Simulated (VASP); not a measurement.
Write the native input for VASP 6.6.1 that does the following.

- Task: single point
- Functional: r2SCAN
- Dispersion: D3(BJ)
- Potentials or basis: VASP PAW PBE potentials, release 64 (O, H, Si)
- Cutoff: 580 eV
- k mesh: 1 × 1 × 1
- Occupations: fermi-dirac, width 0.02 eV
- Spin: no spin polarisation
- Dipole correction: no
- Further INCAR settings: LREAL = Auto; ALGO = Normal; EDIFF = 1e-06; NBANDS = 66

SiH6O:

```
O H Si
1.0
     8.18824    0.00000    0.00000
     0.00000    8.18824    0.00000
     0.00000    0.00000    8.18824
O H Si
5 30 5
Direct
  0.57749 0.52147 0.09404
  0.87905 0.58302 0.37307
  0.43338 0.39247 0.53898
  0.47433 0.63721 0.77029
  0.26062 0.38173 0.24096
  0.47634 0.49042 0.14069
  0.54335 0.54367 0.97630
  0.83867 0.68851 0.32821
  0.78212 0.51913 0.38366
  0.36191 0.39801 0.43748
  0.40888 0.29408 0.59954
  0.36336 0.67404 0.78574
  0.46393 0.55548 0.68966
  0.16152 0.44257 0.22055
  0.23710 0.26928 0.20525
  0.76839 0.18754 0.04226
  0.85580 0.21068 0.31719
  0.56049 0.18200 0.27130
  0.74138 0.95881 0.22639
  0.05135 0.87016 0.26373
  0.29498 0.70751 0.25325
  0.31720 0.98961 0.34071
  0.19088 0.79830 0.52545
  0.07692 0.13374 0.00311
  0.15593 0.13163 0.71234
  0.36229 0.16073 0.93421
  0.21957 0.90006 0.90669
  0.84180 0.69211 0.89217
  0.86909 0.39494 0.80459
  0.10759 0.56591 0.81933
  0.97500 0.48953 0.06334
  0.64287 0.92895 0.87457
  0.73915 0.88364 0.59842
  0.45856 0.96853 0.62635
  0.69969 0.14628 0.67515
  0.73058 0.13694 0.21431
  0.21151 0.84531 0.34393
  0.20141 0.07948 0.88018
  0.95190 0.53683 0.89438
  0.63395 0.97939 0.69882
```

One way to write it, as run:

POSCAR

```
SiH6O
1.0
    8.1882440000      0.0000000000      0.0000000000
    0.0000000000      8.1882440000      0.0000000000
    0.0000000000      0.0000000000      8.1882440000
O H Si
5 30 5
Direct
    0.5774864550      0.5214671180      0.0940372563
    0.8790529447      0.5830187767      0.3730714424
    0.4333774128      0.3924651000      0.5389800304
    0.4743263635      0.6372062191      0.7702872557
    0.2606175390      0.3817301976      0.2409552036
    0.4763414476      0.4904226108      0.1406895056
    0.5433521522      0.5436696806     -0.0237047162
    0.8386657750      0.6885114806      0.3282144499
    0.7821212949      0.5191345055      0.3836597932
    0.3619090980      0.3980096343      0.4374808567
    0.4088788756      0.2940801471      0.5995424660
    0.3633624010      0.6740395132      0.7857362336
    0.4639334148      0.5554792945      0.6896594679
    0.1615242536      0.4425735237      0.2205478977
    0.2370960123      0.2692762942      0.2052454714
    0.7683942980      0.1875371569      0.0422557022
    0.8558000958      0.2106800921      0.3171864444
    0.5604864730      0.1820048352      0.2713035909
    0.7413799589     -0.0411932033      0.2263855352
    0.0513541121      0.8701621495      0.2637317598
    0.2949838818      0.7075143340      0.2532533227
    0.3171986570      0.9896138904      0.3407079711
    0.1908834177      0.7983030305      0.5254484356
    0.0769151481      0.1337405187      1.0031088473
    0.1559308687      0.1316277336      0.7123383231
    0.3622876895      0.1607304326      0.9342051849
    0.2195708872     -0.0999359570      0.9066901279
    0.8418044211      0.6921142067      0.8921693100
    0.8690874380      0.3949442640      0.8045925353
    1.1075879029      0.5659088811      0.8193331806
    0.9749953714      0.4895310887      1.0633415418
    0.6428728797     -0.0710530854      0.8745709092
    0.7391450475     -0.1163619452      0.5984189040
    0.4585598573     -0.0314719493      0.6263491904
    0.6996860377      0.1462828904      0.6751508626
    0.7305839933      0.1369402280      0.2143072434
    0.2115105510      0.8453094461      0.3439321056
    0.2014107054      0.0794798006      0.8801765067
    0.9519012868      0.5368306074      0.8943797962
    0.6339454467     -0.0206149206      0.6988189409
```

INCAR.step1

```
SYSTEM = SiH6O
ALGO = Normal
EDIFF = 1E-5
ENCUT = 580
GGA = PE
GGA_COMPAT = .FALSE.
ISMEAR = -1
LASPH = .TRUE.
LCHARG = .FALSE.
LREAL = Auto
LWAVE = .TRUE.
NBANDS = 66
NELM = 120
PREC = Accurate
SIGMA = 0.02
```

INCAR.step2

```
SYSTEM = SiH6O
ALGO = Normal
EDIFF = 1E-6
ENCUT = 580
GGA_COMPAT = .FALSE.
ISIF = 2
ISMEAR = -1
ISTART = 1
IVDW = 12
LASPH = .TRUE.
LCHARG = .TRUE.
LELF = .TRUE.
LMIXTAU = .TRUE.
LREAL = Auto
LVHAR = .TRUE.
LWAVE = .FALSE.
METAGGA = R2SCAN
NBANDS = 66
NELM = 120
PREC = Accurate
SIGMA = 0.02
VDW_A1 = 0.49484001
VDW_A2 = 5.73083694
VDW_S6 = 1.0
VDW_S8 = 0.78981345
```

KPOINTS

```
k-points
0
G
  1 1 1
  0 0 0
```

Potentials or basis: VASP PAW PBE potentials, release 64 (O, H, Si).

Launch:

```bash
$ cat potpaw_PBE.64/O/POTCAR potpaw_PBE.64/H/POTCAR potpaw_PBE.64/Si/POTCAR > POTCAR
$ cp INCAR.step1 INCAR
$ mpirun -np 1 vasp_gam > vasp.out
$ cp INCAR.step2 INCAR
$ mpirun -np 1 vasp_gam > vasp.out
```

It gave:

* Pressure: -1.4 GPa
* Largest force: 2.349 eV/Å
* Band gap on the k mesh: 5.18 eV
* Dispersion energy per atom: -0.021 eV

Caveat: the k points lie up to 0.77 Å⁻¹ apart; the PAW data sets were made with another functional, which shifts forces and pressure a little.

It took 6.1 min on 1 thread of Intel(R) Xeon(R) Processor (Emerald Rapids), with other jobs on the host, peak memory 0.64 GiB.
